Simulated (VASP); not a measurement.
# HgTe (P3_121) in VASP: relaxation of cell and atoms with r2SCAN

Aim: the relaxation of cell and atoms of HgTe with r2SCAN.

Program: VASP 6.6.1. These are calculated values, not measurements. Logs are shortened: lines on timing, memory, paths and dates and some standing lists are left out, and cuts for length are marked.

### 1 The cell of the first run

It takes space group P3_121 (No. 152, trigonal). The conventional cell has a = 4.655 Å, b = 4.655 Å, c = 10.423 Å, α = 90.00°, β = 90.00°, γ = 120.00°. Hg (site symmetry 2) has 6 Te at 2.72 to 3.69 Å within 3.7 Å. Within 3.7 Å of Te (site symmetry 2) lie 6 Hg at 2.72 to 3.69 Å.

### 2 Relaxation of cell and atoms, r2SCAN

POSCAR

```
HgTe
1.0
    4.6554375016      0.0000000000      0.0000000000
   -2.3277187508      4.0317271421      0.0000000000
    0.0000000000      0.0000000000     10.4231886400
Hg Te
3 3
Direct
    0.3161415300      0.3161415300      0.0000000000
    0.0000000000      0.6838584700      0.6666666667
    0.6838584700      0.0000000000      0.3333333333
    0.4855709500      0.4855709500      0.5000000000
    0.0000000000      0.5144290500      0.1666666667
    0.5144290500      0.0000000000      0.8333333333
```

INCAR.step1

```
PREC = Accurate
ENCUT = 600
ISMEAR = 0
SIGMA = 0.02
LREAL = False
LASPH = True
NELM = 80
GGA = PE
ALGO = Normal
EDIFF = 1E-4
LWAVE = True
LCHARG = False
```

INCAR.step2

```
PREC = Accurate
ENCUT = 600
EDIFF = 1E-6
ISMEAR = 0
SIGMA = 0.02
LREAL = False
LASPH = True
NELM = 80
ALGO = Normal
ISIF = 3
LWAVE = False
LCHARG = False
METAGGA = R2SCAN
LMIXTAU = True
IBRION = 2
NSW = 80
EDIFFG = -0.01
ISTART = 1
```

KPOINTS

```
regular mesh
0
Gamma
  6 6 4
```

Potentials or basis: VASP PAW PBE potentials, release 64 (Hg, Te).

The run is started by

```bash
> cat potpaw_PBE.64/Hg/POTCAR potpaw_PBE.64/Te/POTCAR > POTCAR
> cp INCAR.step1 INCAR
> mpirun -np 1 vasp_std > vasp.out
> cp INCAR.step2 INCAR
> mpirun -np 1 vasp_std > vasp.out
```

OUTCAR:

```text
PREC = Accurate
   ENCUT = 600
   EDIFF = 1E-6
   ISMEAR = 0
   LREAL = False
   LASPH = True
   NELM = 80
   ISIF = 3
   METAGGA = R2SCAN
   IBRION = 2
   NSW = 80
   EDIFFG = -0.01
   ISTART = 1

 ion  position               nearest neighbor table
   1  0.316  0.316  0.000-   6 2.72   5 2.72   6 3.33   5 3.33   5 3.69   6 3.69
   2  0.000  0.684  0.667-   6 2.72   4 2.72   6 3.33   4 3.33   6 3.69   4 3.69
   3  0.684  0.000  0.333-   5 2.72   4 2.72   5 3.33   4 3.33   5 3.69   4 3.69
   4  0.486  0.486  0.500-   3 2.72   2 2.72   3 3.33   2 3.33   2 3.69   3 3.69
   5  0.000  0.514  0.167-   3 2.72   1 2.72   3 3.33   1 3.33   3 3.69   1 3.69
   6  0.514  0.000  0.833-   2 2.72   1 2.72   2 3.33   1 3.33   2 3.69   1 3.69

  LATTYP: Found a hexagonal cell.
 ALAT       =     4.6554375016
 C/A-ratio  =     2.2389278422

  Lattice vectors:

 A1 = (   4.6554375016,   0.0000000000,   0.0000000000)
 A2 = (  -2.3277187508,   4.0317271421,   0.0000000000)
 A3 = (   0.0000000000,   0.0000000000,  10.4231886400)

Analysis of symmetry for initial positions (statically):
=====================================================================
 Subroutine PRICEL returns:
 Original cell was already a primitive cell.

 Routine SETGRP: Setting up the symmetry group for a
 hexagonal supercell.

 Subroutine GETGRP returns: Found  6 space group operations
 (whereof  2 operations were pure point group operations)
 out of a pool of 24 trial point group operations.

The static configuration has the point symmetry C_2 .
 The point group associated with its full space group is D_3 .

Analysis of symmetry for dynamics (positions and initial velocities):
=====================================================================
 Subroutine PRICEL returns:
 Original cell was already a primitive cell.

 Routine SETGRP: Setting up the symmetry group for a
 hexagonal supercell.

 Subroutine GETGRP returns: Found  6 space group operations
 (whereof  2 operations were pure point group operations)
 out of a pool of 24 trial point group operations.

The dynamic configuration has the point symmetry C_2 .
 The point group associated with its full space group is D_3 .

 Subroutine INISYM returns: Found  6 space group operations
 (whereof  2 operations are pure point group operations),
 and found     1 'primitive' translations

----------------------------------------------------------------------------------------

                                     Primitive cell

  volume of cell :     195.6376

  direct lattice vectors                    reciprocal lattice vectors
     4.655437502  0.000000000  0.000000000     0.214802583  0.124016329  0.000000000
    -2.327718751  4.031727142  0.000000000     0.000000000  0.248032658  0.000000000
     0.000000000  0.000000000 10.423188640     0.000000000  0.000000000  0.095939931

  length of vectors
     4.655437502  4.655437502 10.423188640     0.248032658  0.248032658  0.095939931

  position of ions in fractional coordinates (direct lattice)
     0.316141530  0.316141530  0.000000000
     0.000000000  0.683858470  0.666666667
     0.683858470  0.000000000  0.333333333
     0.485570950  0.485570950  0.500000000
     0.000000000  0.514429050  0.166666667
     0.514429050  0.000000000  0.833333333

  ion indices of the primitive-cell ions
   primitive index   ion index
                 1           1
                 2           2
                 3           3
                 4           4
                 5           5
                 6           6

----------------------------------------------------------------------------------------

 KPOINTS: regular mesh

Automatic generation of k-mesh.
 Grid dimensions read from file:
 generate k-points for:    6    6    4

 Generating k-lattice:

  Cartesian coordinates                     Fractional coordinates (reciprocal lattice)
     0.035800430  0.020669388  0.000000000     0.166666667 -0.000000000  0.000000000
     0.000000000  0.041338776  0.000000000     0.000000000  0.166666667  0.000000000
     0.000000000  0.000000000  0.023984983     0.000000000  0.000000000  0.250000000

  Length of vectors
     0.041338776  0.041338776  0.023984983

  Shift w.r.t. Gamma in fractional coordinates (k-lattice)
     0.000000000  0.000000000  0.000000000

 Subroutine IBZKPT returns following result:
 ===========================================

 Found     24 irreducible k-points:

 Following reciprocal coordinates:
            Coordinates               Weight
  0.000000  0.000000  0.000000      1.000000
  0.166667 -0.000000  0.000000      6.000000
  0.333333 -0.000000  0.000000      6.000000
  0.500000 -0.000000  0.000000      3.000000
  0.166667  0.166667  0.000000      6.000000
  0.333333  0.166667  0.000000     12.000000
[... 16 lines left out ...]
  0.333333  0.166667  0.500000     12.000000
  0.333333  0.333333  0.500000      2.000000
   k-points           NKPTS =     24   k-points in BZ     NKDIM =     24   number of bands    NBANDS=     32
   number of dos      NEDOS =    301   number of ions     NIONS =      6
   total plane-waves  NPLWV = 134400
   dimension x,y,z NGX =    40 NGY =   40 NGZ =   84
   dimension x,y,z NGXF=    80 NGYF=   80 NGZF=  168
   ions per type =               3   3
   NGX,Y,Z   is equivalent  to a cutoff of  14.28, 14.28, 13.40 a.u.
   NGXF,Y,Z  is equivalent  to a cutoff of  28.57, 28.57, 26.80 a.u.
 SYSTEM =  unknown system
   PREC   = accura    normal or accurate (medium, high low for compatibility)
   ISTART =      1    job   : 0-new  1-cont  2-samecut
   ICHARG =      0    charge: 1-file 2-atom 10-const
   ISPIN  =      1    spin polarized calculation?
   LNONCOLLINEAR =      F non collinear calculations
   LSORBIT =      F    spin-orbit coupling
   LASPH  =      T    aspherical Exc in radial PAW
   ENCUT  =  600.0 eV  44.10 Ry    6.64 a.u.   9.30  9.30 20.82*2*pi/ulx,y,z
   NELM   =     80;   NELMIN=  2; NELMDL=  0     # of ELM steps
   EDIFF  = 0.1E-05   stopping-criterion for ELM
   LREAL  =      F    real-space projection
   EDIFFG = -.1E-01   stopping-criterion for IOM
   NSW    =     80    number of steps for IOM
   IBRION =      2    ionic relax: 0-MD 1-quasi-New 2-CG
   NFREE  =      1    steps in history (QN), initial steepest desc. (CG)
   ISIF   =      3    stress and relaxation
   ISYM   =      2    0-nonsym 1-usesym 2-fastsym
   POTIM  = 0.5000    time-step for ionic-motion
   TEBEG  =    0.0;   TEEND  =   0.0 temperature during run
   PSTRESS=    0.0 pullay stress
   NELECT =      54.0000    total number of electrons
   NUPDOWN=      -1.0000    fix difference up-down
   EMIN   =  10.00;   EMAX   =-10.00  energy-range for DOS
   EFERMI =   0.00;   METHOD = LEGACY
   ISMEAR =     0;   SIGMA  =   0.02  broadening in eV -4-tet -1-fermi 0-gaus
   EFERMI_NEDOS =   21; number of points for ismear=-14 and -15
   IALGO  =     38    algorithm
   IMIX   =      4    mixing-type and parameters
     AMIX     =   0.40;   BMIX     =  1.00
     AMIX_MAG =   1.60;   BMIX_MAG =  1.00
  volume/ion in A,a.u.               =      32.61       220.04
  Fermi-wavevector in a.u.,A,eV,Ry     =   1.065914  2.014285 15.458556  1.136172
  Thomas-Fermi vector in A             =   2.201481
   LORBIT       =      0    0 simple, 1 ext, 2 COOP (PROOUT), +10 PAW based schemes
   METAGGA = R2SCAN    functional components
   LHFCALC =     F    Hartree Fock is set to
   AEXX    =    0.0000 exact exchange contribution
   IVDW    =     0    specifies the selected vdW correction
   LEPSILON=     F    determine dielectric tensor
   LRPA    =     F    only Hartree local field effects (RPA)
 conjugate gradient relaxation of ions
 non-spin polarized calculation
 Gauss-broadening in eV      SIGMA  =   0.02
  energy-cutoff  :      600.00
  volume of cell :      195.64
 maximum number of plane-waves:      6605
 NGX is ok and might be reduce to    40
   NGX = 19   NGY = 19   NGZ = 41

--------------------------------------- Ionic step        1  -------------------------------------------

 number of electron      53.9999998 magnetization

 Free energy of the ion-electron system (eV)
  ---------------------------------------------------
  ext. energy  EPLUGINS =         0.00000000
  ---------------------------------------------------
  free energy    TOTEN  =      -225.27046193 eV

  energy without entropy =     -225.27046193  energy(sigma->0) =     -225.27046193

------------------------ aborting loop because EDIFF is reached ----------------------------------------

  FORCE on cell =-STRESS in cart. coord.  units (eV):
  Direction    XX          YY          ZZ          XY          YZ          ZX
  --------------------------------------------------------------------------------------
  -------------------------------------------------------------------------------------
  Total        0.0690949      0.0690949     -0.1041761      0.0000000     -0.0000000     -0.0000000
  in kB        0.5658538      0.5658538     -0.8531519      0.0000000     -0.0000000     -0.0000000
  external PRESSURE =       0.0928519 kB  Pullay stress =       0.0000000 kB

 VOLUME and BASIS-vectors are now :
 -----------------------------------------------------------------------------
  energy-cutoff  :      600.00
  volume of cell :      195.64
      direct lattice vectors                 reciprocal lattice vectors
     4.655437502  0.000000000  0.000000000     0.214802583  0.124016329  0.000000000
    -2.327718751  4.031727142  0.000000000     0.000000000  0.248032658  0.000000000
     0.000000000  0.000000000 10.423188640     0.000000000  0.000000000  0.095939931

 POSITION                                       TOTAL-FORCE (eV/Angst)
 -----------------------------------------------------------------------------------
      0.73589      1.27460      0.00000        -0.002951     -0.005110     -0.000000
     -1.59183      2.75713      6.94879        -0.002951      0.005110      0.000000
      3.18366      0.00000      3.47440         0.005901      0.000000     -0.000000
      1.13027      1.95769      5.21159        -0.000260     -0.000450     -0.000000
     -1.19745      2.07404      1.73720        -0.000260      0.000450      0.000000
      2.39489      0.00000      8.68599         0.000519     -0.000000     -0.000000
 -----------------------------------------------------------------------------------
    total drift:                               -0.000000     -0.000001      0.000000
[... 30 lines left out ...]
 POSITION                                       TOTAL-FORCE (eV/Angst)
 -----------------------------------------------------------------------------------
      0.73615      1.27506     10.41446        -0.002899     -0.005021      0.000000
     -1.59286      2.75891      6.94297        -0.002899      0.005021      0.000000
      3.18571     -0.00000      3.47149         0.005797     -0.000000     -0.000000
      1.13089      1.95876      5.20723         0.000382      0.000661     -0.000000
     -1.19812      2.07521      1.73574         0.000382     -0.000661     -0.000000
      0.06724      4.03397      8.67871        -0.000763     -0.000000      0.000000
 -----------------------------------------------------------------------------------
    total drift:                               -0.000000     -0.000001      0.000000

  FREE ENERGIE OF THE ION-ELECTRON SYSTEM (eV)
  ---------------------------------------------------
  free  energy   TOTEN  =      -225.2706159242 eV

  energy  without entropy=     -225.2706159242  energy(sigma->0) =     -225.27061592

--------------------------------------- Ionic step        3  -------------------------------------------

 number of electron      53.9999997 magnetization

 Free energy of the ion-electron system (eV)
  ---------------------------------------------------
  ext. energy  EPLUGINS =         0.00000000
  ---------------------------------------------------
  free energy    TOTEN  =      -225.27086477 eV

  energy without entropy =     -225.27086477  energy(sigma->0) =     -225.27086477

 E-fermi :   3.0723     XC(G=0):  -9.5969

 val. band max:        2.9891110063   @ k =   0.0000   0.0000   0.5000
 cond. band min:       3.8430145137   @ k =   0.0000   0.0000   0.0000
 fundamental gap:      0.8539035073
 Fermi energy:         3.0723324921

 k-point     1 :       0.0000    0.0000    0.0000
  band No.  band energies     occupation
      1      -9.2527      2.00000
      2      -8.3541      2.00000
      3      -8.3541      2.00000
      4      -4.5359      2.00000
      5      -4.5359      2.00000
      6      -4.2518      2.00000
[... 24 lines left out ...]
     31       6.4303      0.00000
     32       6.4303      0.00000
[... 816 lines left out ...]
 VOLUME and BASIS-vectors are now :
 -----------------------------------------------------------------------------
  energy-cutoff  :      600.00
  volume of cell :      195.85
      direct lattice vectors                 reciprocal lattice vectors
     4.665782879  0.000000000 -0.000000000     0.214326304  0.123741349  0.000000000
    -2.332891440  4.040686502  0.000000000     0.000000000  0.247482699  0.000000000
     0.000000000 -0.000000000 10.388265883     0.000000000  0.000000000  0.096262457

 POSITION                                       TOTAL-FORCE (eV/Angst)
 -----------------------------------------------------------------------------------
      0.73695      1.27644     -0.00000        -0.002577     -0.004463      0.000000
     -1.59594      2.76425      6.92551        -0.002577      0.004463      0.000000
      3.19188     -0.00000      3.46276         0.005154     -0.000000     -0.000000
      1.13273      1.96195      5.19413         0.002924      0.005064     -0.000000
     -1.20016      2.07873      1.73138         0.002924     -0.005064     -0.000000
      2.40031     -0.00000      8.65689        -0.005848     -0.000000      0.000000
 -----------------------------------------------------------------------------------
    total drift:                               -0.000000     -0.000001      0.000000

  FREE ENERGIE OF THE ION-ELECTRON SYSTEM (eV)
  ---------------------------------------------------
  free  energy   TOTEN  =      -225.2708647657 eV

  energy  without entropy=     -225.2708647657  energy(sigma->0) =     -225.27086477

 reached required accuracy - stopping structural energy minimisation
```

It took 15 min on 1 thread of AMD EPYC 9R45 (Zen 5), shared host; peak memory 0.47 GiB.

What came out:

```
Free energy                           : -225.2709 eV
Relaxed volume                        : 32.64 Å³/atom
Relaxed cell                          : a = 4.666 Å, b = 4.666 Å, c = 10.388 Å, α = 90.00°, β = 90.00°, γ = 120.00°
Space group after relaxing (to 0.1 Å) : P3_121 (No. 152)
Energy gained by relaxing             : 0.1 meV/atom
Ionic steps                           : 3
Pressure after relaxing               : 0.0 GPa
Largest force after relaxing          : 0.006 eV/Å
Band gap on the k mesh                : 0.85 eV (least direct gap 1.04 eV)
```

Forces on the atoms (eV/Å):
```
Hg  -0.003 -0.004  0.000
Hg  -0.003  0.004  0.000
Hg   0.005  0.000  0.000
Te   0.003  0.005  0.000
Te   0.003 -0.005  0.000
Te  -0.006  0.000  0.000
```

The path:
| step | energy change (eV) | largest force (eV/Å) | pressure (GPa) | volume (Å³) |
| --- | --- | --- | --- | --- |
| 1 | 0.0000 | 0.0059 | 0.01 | 195.64 |
| 2 | -0.0002 | 0.0058 | 0.00 | 195.69 |
| 3 | -0.0004 | 0.0058 | -0.01 | 195.85 |

Final structure:
```
CELL_PARAMETERS angstrom
4.66578 0.00000 0.00000
-2.33289 4.04069 0.00000
0.00000 0.00000 10.38827
ATOMIC_POSITIONS crystal
Hg 0.31590 0.31590 0.00000
Hg 0.00000 0.68410 0.66667
Hg 0.68410 0.00000 0.33333
Te 0.48555 0.48555 0.50000
Te 0.00000 0.51445 0.16667
Te 0.51445 0.00000 0.83333
```

Caveat: the PAW data sets were made with another functional, which shifts forces and pressure a little; spin-orbit coupling is left out, which moves the levels of the heavy elements.
